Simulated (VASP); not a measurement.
# MoS2 (1T sheet) in VASP: a series of runs

Runs on MoS2 (1T sheet). Level: PBE. Tasks: single point.

Program: VASP 6.6.1. These are calculated values, not measurements. Logs are shortened: lines on timing, memory, paths and dates and some standing lists are left out, and cuts for length are marked.

## 1. The cell of the first run

The cell holds a slab with vacuum, 3 atoms: a = 3.193 Å, b = 3.193 Å, c = 29.396 Å, α = 90.00°, β = 90.00°, γ = 120.00°.

## 2. Single point, PBE

File INCAR:

```
ALGO = Normal
DIPOL = 0.5 0.5 0.306
EDIFF = 1E-7
ENCUT = 520
GGA = PE
IDIPOL = 3
ISIF = 2
ISMEAR = 0
LASPH = True
LCHARG = False
LDIPOL = True
LREAL = False
LWAVE = False
NBANDS = 20
NELM = 60
PREC = Accurate
SIGMA = 0.1
```

File KPOINTS:

```
k-points
0
Gamma
  18 18 1
```

File POSCAR:

```
MoS2
1.0
    3.1930928885      0.0000002714      0.0000000000
   -1.5965466793      2.7652994224      0.0000000000
    0.0000000000      0.0000000000     29.3956542400
Mo S
1 2
Direct
    0.3333333333      0.6666666667      0.3061677051
    0.6666666667      0.3333333333      0.3600359164
    0.0000000000      0.0000000000      0.2522994939
```

Potentials or basis: VASP PAW PBE potentials, release 64 (Mo_sv, S).

The run is started by

```console
$ cat potpaw_PBE.64/Mo_sv/POTCAR potpaw_PBE.64/S/POTCAR > POTCAR
$ mpirun -np 1 vasp_std > vasp.out
```

OUTCAR:

```text
EDIFF = 1E-7
   ENCUT = 520
   GGA = PE
   ISIF = 2
   ISMEAR = 0
   LASPH = True
   LREAL = False
   NELM = 60
   PREC = Accurate

 ion  position               nearest neighbor table
   1  0.333  0.667  0.306-   3 2.43   3 2.43   3 2.43   2 2.43   2 2.43   2 2.43
   2  0.667  0.333  0.360-   1 2.43   1 2.43   1 2.43
   3  0.000  0.000  0.252-   1 2.43   1 2.43   1 2.43

  LATTYP: Found a hexagonal cell.
 ALAT       =     3.1930928885
 C/A-ratio  =     9.2060128742

  Lattice vectors:

 A1 = (   3.1930928885,   0.0000002714,   0.0000000000)
 A2 = (  -1.5965466793,   2.7652994224,   0.0000000000)
 A3 = (   0.0000000000,   0.0000000000,  29.3956542400)

Analysis of symmetry for initial positions (statically):
=====================================================================
 Subroutine PRICEL returns:
 Original cell was already a primitive cell.

 Routine SETGRP: Setting up the symmetry group for a
 hexagonal supercell.

 Subroutine GETGRP returns: Found 12 space group operations
 (whereof  6 operations were pure point group operations)
 out of a pool of 24 trial point group operations.

The static configuration has the point symmetry C_3v.
 The point group associated with its full space group is D_3d.

Analysis of symmetry for dynamics (positions and initial velocities):
=====================================================================
 Subroutine PRICEL returns:
 Original cell was already a primitive cell.

 Routine SETGRP: Setting up the symmetry group for a
 hexagonal supercell.

 Subroutine GETGRP returns: Found 12 space group operations
 (whereof  6 operations were pure point group operations)
 out of a pool of 24 trial point group operations.

The dynamic configuration has the point symmetry C_3v.
 The point group associated with its full space group is D_3d.

 Subroutine INISYM returns: Found 12 space group operations
 (whereof  6 operations are pure point group operations),
 and found     1 'primitive' translations

----------------------------------------------------------------------------------------

                                     Primitive cell

  volume of cell :     259.5595

  direct lattice vectors                    reciprocal lattice vectors
     3.193092888  0.000000271  0.000000000     0.313175966  0.180812264  0.000000000
    -1.596546679  2.765299422  0.000000000    -0.000000031  0.361624475  0.000000000
     0.000000000  0.000000000 29.395654240     0.000000000  0.000000000  0.034018634

  length of vectors
     3.193092889  3.193092889 29.395654240     0.361624475  0.361624475  0.034018634

  position of ions in fractional coordinates (direct lattice)
     0.333333333  0.666666667  0.306167705
     0.666666667  0.333333333  0.360035916
     0.000000000  0.000000000  0.252299494

  ion indices of the primitive-cell ions
   primitive index   ion index
                 1           1
                 2           2
                 3           3

----------------------------------------------------------------------------------------

 KPOINTS: k-points

Automatic generation of k-mesh.
 Grid dimensions read from file:
 generate k-points for:   18   18    1

 Generating k-lattice:

  Cartesian coordinates                     Fractional coordinates (reciprocal lattice)
     0.017398665  0.010045126  0.000000000     0.055555556 -0.000000000  0.000000000
    -0.000000002  0.020090249  0.000000000     0.000000000  0.055555556  0.000000000
     0.000000000  0.000000000  0.034018634     0.000000000  0.000000000  1.000000000

  Length of vectors
     0.020090249  0.020090249  0.034018634

  Shift w.r.t. Gamma in fractional coordinates (k-lattice)
     0.000000000  0.000000000  0.000000000

 Subroutine IBZKPT returns following result:
 ===========================================

 Found     37 irreducible k-points:

 Following reciprocal coordinates:
            Coordinates               Weight
  0.000000  0.000000  0.000000      1.000000
  0.055556  0.000000  0.000000      6.000000
  0.111111  0.000000  0.000000      6.000000
  0.166667  0.000000  0.000000      6.000000
  0.222222 -0.000000  0.000000      6.000000
  0.277778 -0.000000  0.000000      6.000000
[... 16 lines left out ...]
  0.333333  0.111111  0.000000     12.000000
  0.388889  0.111111  0.000000     12.000000
 [... further k-points ...]
   k-points           NKPTS =     37   k-points in BZ     NKDIM =     37   number of bands    NBANDS=     20
   number of dos      NEDOS =    301   number of ions     NIONS =      3
   total plane-waves  NPLWV = 129024
   dimension x,y,z NGX =    24 NGY =   24 NGZ =  224
   dimension x,y,z NGXF=    48 NGYF=   48 NGZF=  448
   ions per type =               1   2
   NGX,Y,Z   is equivalent  to a cutoff of  12.50, 12.50, 12.67 a.u.
   NGXF,Y,Z  is equivalent  to a cutoff of  24.99, 24.99, 25.34 a.u.
 SYSTEM =  unknown system
   PREC   = accura    normal or accurate (medium, high low for compatibility)
   ISTART =      0    job   : 0-new  1-cont  2-samecut
   ICHARG =      2    charge: 1-file 2-atom 10-const
   ISPIN  =      1    spin polarized calculation?
   LNONCOLLINEAR =      F non collinear calculations
   LSORBIT =      F    spin-orbit coupling
   LASPH  =      T    aspherical Exc in radial PAW
   ENCUT  =  520.0 eV  38.22 Ry    6.18 a.u.   5.94  5.94 54.66*2*pi/ulx,y,z
   NELM   =     60;   NELMIN=  2; NELMDL= -5     # of ELM steps
   EDIFF  = 0.1E-06   stopping-criterion for ELM
   LREAL  =      F    real-space projection
   EDIFFG = 0.1E-05   stopping-criterion for IOM
   NSW    =      0    number of steps for IOM
   IBRION =     -1    ionic relax: 0-MD 1-quasi-New 2-CG
   NFREE  =      0    steps in history (QN), initial steepest desc. (CG)
   ISIF   =      2    stress and relaxation
   ISYM   =      2    0-nonsym 1-usesym 2-fastsym
   POTIM  = 0.5000    time-step for ionic-motion
   TEBEG  =    0.0;   TEEND  =   0.0 temperature during run
   PSTRESS=    0.0 pullay stress
   NELECT =      26.0000    total number of electrons
   NUPDOWN=      -1.0000    fix difference up-down
   EMIN   =  10.00;   EMAX   =-10.00  energy-range for DOS
   EFERMI =   0.00;   METHOD = LEGACY
   ISMEAR =     0;   SIGMA  =   0.10  broadening in eV -4-tet -1-fermi 0-gaus
   EFERMI_NEDOS =   21; number of points for ismear=-14 and -15
   IALGO  =     38    algorithm
   IMIX   =      4    mixing-type and parameters
     AMIX     =   0.40;   BMIX     =  1.00
     AMIX_MAG =   1.60;   BMIX_MAG =  1.00
  volume/ion in A,a.u.               =      86.52       583.86
  Fermi-wavevector in a.u.,A,eV,Ry     =   0.760304  1.436765  7.865003  0.578061
  Thomas-Fermi vector in A             =   1.859291
   LORBIT       =      0    0 simple, 1 ext, 2 COOP (PROOUT), +10 PAW based schemes
   GGA     = PE    functional components
   LHFCALC =     F    Hartree Fock is set to
   AEXX    =    0.0000 exact exchange contribution
   IVDW    =     0    specifies the selected vdW correction
   LEPSILON=     F    determine dielectric tensor
   LRPA    =     F    only Hartree local field effects (RPA)
 non-spin polarized calculation
 Gauss-broadening in eV      SIGMA  =   0.10
  energy-cutoff  :      520.00
  volume of cell :      259.56
 maximum number of plane-waves:      7047
 NGX is ok and might be reduce to    24
   NGX = 11   NGY = 11   NGZ =109

 dipolmoment           0.000000      0.000000      0.000000 electrons x Angstroem

 number of electron      26.0000000 magnetization

 dipolmoment           0.000000      0.000000     -0.000000 electrons x Angstroem

 Free energy of the ion-electron system (eV)
  ---------------------------------------------------
  ext. energy  EPLUGINS =         0.00000000
  ---------------------------------------------------
  free energy    TOTEN  =       -21.01794910 eV

  energy without entropy =      -21.01160772  energy(sigma->0) =      -21.01477841

 E-fermi :  -2.4251     XC(G=0):  -2.6174

 val. band max:       -2.4721069688   @ k =   0.0556   0.0000   0.0000
 cond. band min:      -2.3879361905   @ k =   0.1667   0.1667   0.0000
 fundamental gap:      0.0841707783
 Fermi energy:        -2.4251115727

 k-point     1 :       0.0000    0.0000    0.0000
  band No.  band energies     occupation
      1     -64.2767      2.00000
      2     -38.3099      2.00000
      3     -38.2566      2.00000
      4     -38.2566      2.00000
      5     -17.2278      2.00000
      6     -16.0971      2.00000
[... 12 lines left out ...]
     19       2.2049      0.00000
     20       2.7248      0.00000

 k-point     2 :       0.0556    0.0000    0.0000
  band No.  band energies     occupation
      1     -64.2756      2.00000
      2     -38.3078      2.00000
      3     -38.2676      2.00000
      4     -38.2591      2.00000
      5     -17.1800      2.00000
      6     -16.0817      2.00000
[... 12 lines left out ...]
     19       2.2740      0.00000
     20       2.7872      0.00000

 k-point     3 :       0.1111    0.0000    0.0000
  band No.  band energies     occupation
      1     -64.2725      2.00000
      2     -38.3019      2.00000
      3     -38.2986      2.00000
      4     -38.2663      2.00000
      5     -17.0398      2.00000
      6     -16.0366      2.00000
[... 12 lines left out ...]
     19       2.4762      0.00000
     20       2.9722      0.00000

 k-point     4 :       0.1667    0.0000    0.0000
  band No.  band energies     occupation
      1     -64.2678      2.00000
      2     -38.3466      2.00000
      3     -38.2922      2.00000
      4     -38.2773      2.00000
      5     -16.8168      2.00000
      6     -15.9649      2.00000
[... 12 lines left out ...]
     19       2.8011      0.00000
     20       3.2764      0.00000

 k-point     5 :       0.2222   -0.0000    0.0000
  band No.  band energies     occupation
      1     -64.2620      2.00000
      2     -38.4046      2.00000
      3     -38.2908      2.00000
      4     -38.2807      2.00000
      5     -16.5296      2.00000
      6     -15.8692      2.00000
[... 12 lines left out ...]
     19       3.2342      0.00000
     20       3.6985      0.00000

 k-point     6 :       0.2778   -0.0000    0.0000
  band No.  band energies     occupation
      1     -64.2558      2.00000
      2     -38.4658      2.00000
      3     -38.3051      2.00000
      4     -38.2684      2.00000
      5     -16.2143      2.00000
      6     -15.7442      2.00000
[... 12 lines left out ...]
     19       3.7428      0.00000
     20       4.2373      0.00000

 k-point     7 :       0.3333    0.0000    0.0000
  band No.  band energies     occupation
      1     -64.2500      2.00000
      2     -38.5228      2.00000
      3     -38.3184      2.00000
      4     -38.2568      2.00000
      5     -15.9468      2.00000
      6     -15.5560      2.00000
[... 12 lines left out ...]
     19       4.0000      0.00000
     20       4.2116      0.00000
[... 277 lines left out ...]
 k-point    20 :       0.1667    0.1111    0.0000
  band No.  band energies     occupation
      1     -64.2597      2.00000
      2     -38.4193      2.00000
      3     -38.3043      2.00000
      4     -38.2759      2.00000
      5     -16.4083      2.00000
      6     -15.8344      2.00000
[... 12 lines left out ...]
     19       3.4156      0.00000
     20       3.8788      0.00000

 k-point    21 :       0.2222    0.1111    0.0000
  band No.  band energies     occupation
      1     -64.2539      2.00000
      2     -38.4720      2.00000
      3     -38.3223      2.00000
      4     -38.2645      2.00000
      5     -16.0980      2.00000
      6     -15.7205      2.00000
[... 12 lines left out ...]
     19       3.9204      0.00000
     20       4.4180      0.00000

 k-point    22 :       0.2778    0.1111    0.0000
  band No.  band energies     occupation
      1     -64.2484      2.00000
      2     -38.5211      2.00000
      3     -38.3393      2.00000
      4     -38.2536      2.00000
      5     -15.8343      2.00000
      6     -15.5471      2.00000
[... 12 lines left out ...]
     19       4.3378      0.00000
     20       4.4543      0.00000

 k-point    23 :       0.3333    0.1111    0.0000
  band No.  band energies     occupation
      1     -64.2440      2.00000
      2     -38.5608      2.00000
      3     -38.3532      2.00000
      4     -38.2448      2.00000
      5     -15.6948      2.00000
      6     -15.2923      2.00000
[... 12 lines left out ...]
     19       4.1227      0.00000
     20       4.9836      0.00000

 k-point    24 :       0.3889    0.1111    0.0000
  band No.  band energies     occupation
      1     -64.2411      2.00000
      2     -38.5866      2.00000
      3     -38.3622      2.00000
      4     -38.2390      2.00000
      5     -15.6297      2.00000
      6     -15.0746      2.00000
[... 12 lines left out ...]
     19       4.0380      0.00000
     20       5.5892      0.00000

 [... further k-points ...]

------------------------ aborting loop because EDIFF is reached ----------------------------------------

 vacuum level on the upper side and lower side of the slab       (xc-potential included)        -0.008        -0.008

  FORCE on cell =-STRESS in cart. coord.  units (eV):
  Direction    XX          YY          ZZ          XY          YZ          ZX
  --------------------------------------------------------------------------------------
  -------------------------------------------------------------------------------------
  Total       -0.0386683     -0.0386683     -0.0537703      0.0000000      0.0000000     -0.0000000
  in kB       -0.2386870     -0.2386870     -0.3319068      0.0000000      0.0000000     -0.0000000
  external PRESSURE =      -0.2697603 kB  Pullay stress =       0.0000000 kB

 VOLUME and BASIS-vectors are now :
 -----------------------------------------------------------------------------
  energy-cutoff  :      520.00
  volume of cell :      259.56
      direct lattice vectors                 reciprocal lattice vectors
     3.193092888  0.000000271  0.000000000     0.313175966  0.180812264  0.000000000
    -1.596546679  2.765299422  0.000000000    -0.000000031  0.361624475  0.000000000
     0.000000000  0.000000000 29.395654240     0.000000000  0.000000000  0.034018634

 POSITION                                       TOTAL-FORCE (eV/Angst)
 -----------------------------------------------------------------------------------
     -0.00000      1.84353      9.00000        -0.000000      0.000000      0.000000
      1.59655      0.92177     10.58349         0.000000      0.000000     -0.009770
      0.00000      0.00000      7.41651         0.000000     -0.000000      0.009770
 -----------------------------------------------------------------------------------
    total drift:                                0.000000     -0.000000     -0.000032

  FREE ENERGIE OF THE ION-ELECTRON SYSTEM (eV)
  ---------------------------------------------------
  free  energy   TOTEN  =       -21.0179491012 eV

  energy  without entropy=      -21.0116077205  energy(sigma->0) =      -21.01477841

 vacuum level on the upper side and lower side of the slab         2.633         2.633
```

Wall time 5.7 min (1 thread of Intel Xeon Platinum 8259CL at 2.50GHz (Skylake/Cascade Lake), shared host); peak memory 0.44 GiB.

What came out:

```
Free energy            : -21.0179 eV
Largest force          : 0.010 eV/Å
Band gap on the k mesh : zero (band 13 reaches -1.97 eV, above the bottom of band 14 at -2.68 eV)
```

Forces in eV/Å, atoms in the order of the input:
```
Mo   0.000  0.000  0.000
S    0.000  0.000 -0.010
S    0.000  0.000  0.010
```

## 3. Single point, PBE

This run uses another cell than the first one, of 86.82 Å³/atom, 1.004 times its volume.

File INCAR:

```
  PREC = Accurate
  ENCUT = 520
  EDIFF = 1E-7
  ISMEAR = 0
  SIGMA = 0.1
  LREAL = False
  LASPH = True
  NELM = 60
  ALGO = Normal
  ISIF = 2
  LWAVE = False
  LCHARG = False
  LDIPOL = True
  IDIPOL = 3
  DIPOL = 0.5 0.5 0.306
  GGA = PE
  NBANDS = 20
```

File KPOINTS:

```
Automatic mesh
0
Gamma
  18 18 1
```

File POSCAR:

```
MoS2
1.0
    3.1986826003      0.0000002719      0.0000000000
   -1.5993415356      2.7701402545      0.0000000000
    0.0000000000      0.0000000000     29.3956542400
Mo S
1 2
Direct
    0.3333333333      0.6666666667      0.3061677051
    0.6666666667      0.3333333333      0.3598381388
    0.0000000000      0.0000000000      0.2524972715
```

Potentials or basis: VASP PAW PBE potentials, release 64 (Mo_sv, S).

The run is started by

```console
$ cat potpaw_PBE.64/Mo_sv/POTCAR potpaw_PBE.64/S/POTCAR > POTCAR
$ mpirun -np 1 vasp_std > vasp.out
```

It took 6.6 min on 1 thread of Intel Xeon Platinum 8259CL at 2.50GHz (Skylake/Cascade Lake), shared host; peak memory 0.44 GiB.

Results (log left out):

```yaml
Free_energy: -21.0177 eV
Largest_force: 0.032 eV/Å
Band_gap_on_the_k_mesh: zero (band 13 reaches -1.97 eV, above the bottom of band 14 at -2.71 eV)
```

Forces on the atoms (eV/Å):
```
Mo   0.000  0.000  0.000
S    0.000  0.000  0.032
S    0.000  0.000 -0.032
```

Levels at points of the mesh, in eV from the Fermi level:
```tsv
k point	band 11	band 12	band 13	band 14	band 15	band 16
(0.00, 0.00, 0.00)	-0.95	-0.95	-0.90	-0.28	-0.28	3.16
(0.50, 0.00, 0.00)	-2.85	-2.08	-1.64	0.99	1.73	3.35
```
